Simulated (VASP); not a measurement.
# Mn3O (I4/mmm) in VASP: single point with PBE

Aim: the single point of Mn3O with PBE.

Program: VASP 6.6.1. These are calculated values, not measurements. Logs are shortened: lines on timing, memory, paths and dates and some standing lists are left out, and cuts for length are marked.

## (1) The cell of the first run

Symmetry: I4/mmm, No. 139, tetragonal system. Conventional cell: a = 4.438 Å, b = 4.438 Å, c = 4.951 Å, α = 90.00°, β = 90.00°, γ = 90.00°. Mn (site symmetry mmm) has 4 Mn at 2.22 to 2.48 Å and 2 O at 2.22 Å within 2.9 Å. Mn (site symmetry 4/mmm) has 4 Mn at 2.22 Å and 2 O at 2.48 Å within 2.9 Å. O (site symmetry 4/mmm) has 6 Mn at 2.22 to 2.48 Å within 2.9 Å.

The cell was generated, and may not be a known phase.

## (2) Single point, PBE, collinear spin, ferrimagnetic start

The input, INCAR:

```
SYSTEM = Mn3O
ALGO = Normal
EDIFF = 1E-7
ENCUT = 520
GGA = PE
ISIF = 2
ISMEAR = 0
ISPIN = 2
KPAR = 4
LASPH = .True.
LCHARG = .False.
LMAXMIX = 4
LORBIT = 11
LREAL = .False.
LWAVE = .False.
MAGMOM = 2.68 -2.62 2.68 0
NBANDS = 34
NELM = 150
PREC = Accurate
SIGMA = 0.1
```

The input, KPOINTS:

```
k-points
0
Gamma
  14 14 14
  0 0 0
```

The input, POSCAR:

```
Mn3O
1.0
   -2.2188811344      2.4754440216      2.2188811344
    2.2188811344     -2.4754440216      2.2188811344
    2.2188811344      2.4754440216     -2.2188811344
Mn O
3 1
Direct
    0.0000000000      0.5000000000      0.5000000000
    0.5000000000      0.0000000000      0.5000000000
    0.5000000000      0.5000000000      0.0000000000
    0.0000000000      0.0000000000      0.0000000000
```

Potentials or basis: VASP PAW PBE potentials, release 64 (Mn_pv, O).

Started as:

```console
> cat potpaw_PBE.64/Mn_pv/POTCAR potpaw_PBE.64/O/POTCAR > POTCAR
> mpirun -np 4 vasp_std > vasp.out
```

OUTCAR:

```text
SYSTEM = Mn3O
   EDIFF = 1E-7
   ENCUT = 520
   GGA = PE
   ISIF = 2
   ISMEAR = 0
   ISPIN = 2
   LASPH = .True.
   LORBIT = 11
   LREAL = .False.
   NELM = 150
   PREC = Accurate

 ion  position               nearest neighbor table
   1  0.000  0.500  0.500-   2 2.22   4 2.22   4 2.22   2 2.22   3 2.48   3 2.48   3 3.14   3 3.14
                             3 3.14   3 3.14
   2  0.500  0.000  0.500-   1 2.22   3 2.22   3 2.22   1 2.22   4 2.48   4 2.48
   3  0.500  0.500  0.000-   2 2.22   4 2.22   2 2.22   4 2.22   1 2.48   1 2.48   1 3.14   1 3.14
                             1 3.14   1 3.14
   4  0.000  0.000  0.000-   1 2.22   3 2.22   1 2.22   3 2.22   2 2.48   2 2.48

  LATTYP: Found a body centered tetragonal cell.
 ALAT       =     4.4377622688
 C/A-ratio  =     1.1156271434

  Lattice vectors:

 A1 = (  -2.2188811344,  -2.4754440216,   2.2188811344)
 A2 = (   2.2188811344,  -2.4754440216,  -2.2188811344)
 A3 = (   2.2188811344,   2.4754440216,   2.2188811344)

Analysis of symmetry for initial positions (statically):
=====================================================================
 Subroutine PRICEL returns:
 Original cell was already a primitive cell.

 Routine SETGRP: Setting up the symmetry group for a
 body centered tetragonal supercell.

 Subroutine GETGRP returns: Found 16 space group operations
 (whereof 16 operations were pure point group operations)
 out of a pool of 16 trial point group operations.

The static configuration has the point symmetry D_4h.

Analysis of symmetry for dynamics (positions and initial velocities):
=====================================================================
 Subroutine PRICEL returns:
 Original cell was already a primitive cell.

 Routine SETGRP: Setting up the symmetry group for a
 body centered tetragonal supercell.

 Subroutine GETGRP returns: Found 16 space group operations
 (whereof 16 operations were pure point group operations)
 out of a pool of 16 trial point group operations.

The dynamic configuration has the point symmetry D_4h.

Analysis of structural, dynamic, and magnetic symmetry:
=====================================================================
 Subroutine PRICEL returns:
 Original cell was already a primitive cell.

 Routine SETGRP: Setting up the symmetry group for a
 body centered tetragonal supercell.

 Subroutine GETGRP returns: Found 16 space group operations
 (whereof 16 operations were pure point group operations)
 out of a pool of 16 trial point group operations.

The overall configuration has the point symmetry D_4h.

 Subroutine INISYM returns: Found 16 space group operations
 (whereof 16 operations are pure point group operations),
 and found     1 'primitive' translations

----------------------------------------------------------------------------------------

                                     Primitive cell

  volume of cell :      48.7507

  direct lattice vectors                    reciprocal lattice vectors
    -2.218881134  2.475444022  2.218881134     0.000000000  0.201983966  0.225338795
     2.218881134 -2.475444022  2.218881134     0.225338795  0.000000000  0.225338795
     2.218881134  2.475444022 -2.218881134     0.225338795  0.201983966  0.000000000

  length of vectors
     3.996835008  3.996835008  3.996835008     0.302613771  0.318677179  0.302613771

  position of ions in fractional coordinates (direct lattice)
     0.000000000  0.500000000  0.500000000
     0.500000000  0.000000000  0.500000000
     0.500000000  0.500000000  0.000000000
     0.000000000  0.000000000  0.000000000

  ion indices of the primitive-cell ions
   primitive index   ion index
                 1           1
                 2           2
                 3           3
                 4           4

----------------------------------------------------------------------------------------

 KPOINTS: k-points

Automatic generation of k-mesh.
 Grid dimensions read from file:
 generate k-points for:   14   14   14

 Generating k-lattice:

  Cartesian coordinates                     Fractional coordinates (reciprocal lattice)
     0.000000000  0.014427426  0.016095628     0.071428571  0.000000000  0.000000000
     0.016095628  0.000000000  0.016095628     0.000000000  0.071428571  0.000000000
     0.016095628  0.014427426  0.000000000     0.000000000  0.000000000  0.071428571

  Length of vectors
     0.021615269  0.022762656  0.021615269

  Shift w.r.t. Gamma in fractional coordinates (k-lattice)
     0.000000000  0.000000000  0.000000000

 Subroutine IBZKPT returns following result:
 ===========================================

 Found    244 irreducible k-points:

 Following reciprocal coordinates:
            Coordinates               Weight
  0.000000  0.000000  0.000000      1.000000
  0.071429 -0.000000  0.000000      8.000000
  0.142857 -0.000000  0.000000      8.000000
  0.214286 -0.000000  0.000000      8.000000
  0.285714 -0.000000  0.000000      8.000000
  0.357143 -0.000000  0.000000      8.000000
[... 16 lines left out ...]
  0.071429  0.142857 -0.000000     16.000000
  0.142857  0.142857  0.000000     16.000000
 [... further k-points ...]
   k-points           NKPTS =    244   k-points in BZ     NKDIM =    244   number of bands    NBANDS=     34
   number of dos      NEDOS =    301   number of ions     NIONS =      4
   total plane-waves  NPLWV =  27000
   dimension x,y,z NGX =    30 NGY =   30 NGZ =   30
   dimension x,y,z NGXF=    60 NGYF=   60 NGZF=   60
   ions per type =               3   1
   NGX,Y,Z   is equivalent  to a cutoff of  12.48, 12.48, 12.48 a.u.
   NGXF,Y,Z  is equivalent  to a cutoff of  24.96, 24.96, 24.96 a.u.
 SYSTEM =  Mn3O
   PREC   = accura    normal or accurate (medium, high low for compatibility)
   ISTART =      0    job   : 0-new  1-cont  2-samecut
   ICHARG =      2    charge: 1-file 2-atom 10-const
   ISPIN  =      2    spin polarized calculation?
   LNONCOLLINEAR =      F non collinear calculations
   LSORBIT =      F    spin-orbit coupling
   LASPH  =      T    aspherical Exc in radial PAW
   ENCUT  =  520.0 eV  38.22 Ry    6.18 a.u.   7.43  7.43  7.43*2*pi/ulx,y,z
   NELM   =    150;   NELMIN=  2; NELMDL= -5     # of ELM steps
   EDIFF  = 0.1E-06   stopping-criterion for ELM
   LREAL  =      F    real-space projection
   EDIFFG = 0.1E-05   stopping-criterion for IOM
   NSW    =      0    number of steps for IOM
   IBRION =     -1    ionic relax: 0-MD 1-quasi-New 2-CG
   NFREE  =      0    steps in history (QN), initial steepest desc. (CG)
   ISIF   =      2    stress and relaxation
   ISYM   =      2    0-nonsym 1-usesym 2-fastsym
   POTIM  = 0.5000    time-step for ionic-motion
   TEBEG  =    0.0;   TEEND  =   0.0 temperature during run
   PSTRESS=    0.0 pullay stress
   NELECT =      45.0000    total number of electrons
   NUPDOWN=      -1.0000    fix difference up-down
   EMIN   =  10.00;   EMAX   =-10.00  energy-range for DOS
   EFERMI =   0.00;   METHOD = LEGACY
   ISMEAR =     0;   SIGMA  =   0.10  broadening in eV -4-tet -1-fermi 0-gaus
   EFERMI_NEDOS =   21; number of points for ismear=-14 and -15
   IALGO  =     38    algorithm
   IMIX   =      4    mixing-type and parameters
     AMIX     =   0.40;   BMIX     =  1.00
     AMIX_MAG =   1.60;   BMIX_MAG =  1.00
  volume/ion in A,a.u.               =      12.19        82.25
  Fermi-wavevector in a.u.,A,eV,Ry     =   1.593989  3.012202 34.569688  2.540800
  Thomas-Fermi vector in A             =   2.692133
   LORBIT       =     11    0 simple, 1 ext, 2 COOP (PROOUT), +10 PAW based schemes
   GGA     = PE    functional components
   LHFCALC =     F    Hartree Fock is set to
   AEXX    =    0.0000 exact exchange contribution
   IVDW    =     0    specifies the selected vdW correction
   LEPSILON=     F    determine dielectric tensor
   LRPA    =     F    only Hartree local field effects (RPA)
 spin polarized calculation
 Gauss-broadening in eV      SIGMA  =   0.10
  energy-cutoff  :      520.00
  volume of cell :       48.75
 maximum number of plane-waves:      1345
 NGX is ok and might be reduce to    30

 number of electron      45.0000050 magnetization       3.0912908

 Free energy of the ion-electron system (eV)
  ---------------------------------------------------
  ext. energy  EPLUGINS =         0.00000000
  ---------------------------------------------------
  free energy    TOTEN  =       -30.18384326 eV

  energy without entropy =      -30.16159340  energy(sigma->0) =      -30.17271833

 E-fermi :   7.7343     XC(G=0): -12.2879

 val. band max:        7.7326152983   @ k =  -0.2143   0.2143   0.2143
 cond. band min:       7.7351294691   @ k =  -0.2857   0.5000   0.0714
 fundamental gap:      0.0025141708
 Fermi energy:         7.7342855771

 spin component 1

 k-point     1 :       0.0000    0.0000    0.0000
  band No.  band energies     occupation
      1     -41.8649      1.00000
      2     -41.8649      1.00000
      3     -41.7786      1.00000
      4     -41.6919      1.00000
      5     -41.6919      1.00000
      6     -41.4001      1.00000
[... 26 lines left out ...]
     33      18.6862      0.00000
     34      18.6862      0.00000
[... 820 lines left out ...]
      4     -41.6723      1.00000
      5     -41.6228      1.00000
      6     -41.4178      1.00000
[... 26 lines left out ...]
     33      17.0555      0.00000
     34      18.9283      0.00000

 [... further k-points ...]

 spin component 2

 k-point     1 :       0.0000    0.0000    0.0000
  band No.  band energies     occupation
      1     -41.9065      1.00000
      2     -41.7961      1.00000
      3     -41.7961      1.00000
      4     -39.0022      1.00000
      5     -39.0022      1.00000
      6     -38.9793      1.00000
[... 26 lines left out ...]
     33      18.1413      0.00000
     34      19.2365      0.00000
[... 820 lines left out ...]
      4     -39.0740      1.00000
      5     -39.0231      1.00000
      6     -38.9607      1.00000
[... 26 lines left out ...]
     33      17.3117      0.00000
     34      19.1430      0.00000

 [... further k-points ...]
[... 5 lines left out ...]
  --------------------------------------------------------------------------------------
  -------------------------------------------------------------------------------------
  Total        0.1693940      0.0085009      0.1693940     -0.0000000      0.0000000      0.0000000
  in kB        5.5670812      0.2793805      5.5670812     -0.0000000      0.0000000      0.0000000
  external PRESSURE =       3.8045143 kB  Pullay stress =       0.0000000 kB

 VOLUME and BASIS-vectors are now :
 -----------------------------------------------------------------------------
  energy-cutoff  :      520.00
  volume of cell :       48.75
      direct lattice vectors                 reciprocal lattice vectors
    -2.218881134  2.475444022  2.218881134     0.000000000  0.201983966  0.225338795
     2.218881134 -2.475444022  2.218881134     0.225338795  0.000000000  0.225338795
     2.218881134  2.475444022 -2.218881134     0.225338795  0.201983966  0.000000000

 POSITION                                       TOTAL-FORCE (eV/Angst)
 -----------------------------------------------------------------------------------
      2.21888      0.00000      0.00000        -0.000000      0.000000     -0.000000
      0.00000      2.47544      0.00000         0.000000     -0.000000     -0.000000
      0.00000      0.00000      2.21888         0.000000     -0.000000      0.000000
      0.00000      0.00000      0.00000         0.000000     -0.000000     -0.000000
 -----------------------------------------------------------------------------------
    total drift:                                0.000000     -0.000000      0.000000

  FREE ENERGIE OF THE ION-ELECTRON SYSTEM (eV)
  ---------------------------------------------------
  free  energy   TOTEN  =       -30.1838432600 eV

  energy  without entropy=      -30.1615934019  energy(sigma->0) =      -30.17271833

 total charge

# of ion       s       p       d       tot
------------------------------------------
    1        0.351   6.241   5.152  11.744
    2        0.395   6.265   5.209  11.869
    3        0.351   6.241   5.152  11.744
    4        1.604   3.250   0.000   4.854
--------------------------------------------------
tot          2.701  21.996  15.513  40.211

 magnetization (x)

# of ion       s       p       d       tot
------------------------------------------
    1        0.020   0.026   2.570   2.615
    2       -0.050  -0.046  -2.230  -2.326
    3        0.020   0.026   2.570   2.615
    4        0.011   0.052   0.000   0.063
--------------------------------------------------
tot          0.000   0.057   2.911   2.969
```

Run time: 3.7 min. Hardware: 4 MPI ranks of Intel Xeon Platinum 8375C at 2.90GHz (Ice Lake), shared host; peak memory 0.6 GiB.

What came out:

```yaml
Free_energy: -30.1838 eV
Pressure: 0.4 GPa
Net_moment: 3.09 μB per cell
Site_moments: Mn +2.62, -2.33 (each value once); O +0.06 μB
Valence_electrons_inside_the_program's_atomic_spheres: Mn 11.74, 11.87 (each value once); O 4.85
```
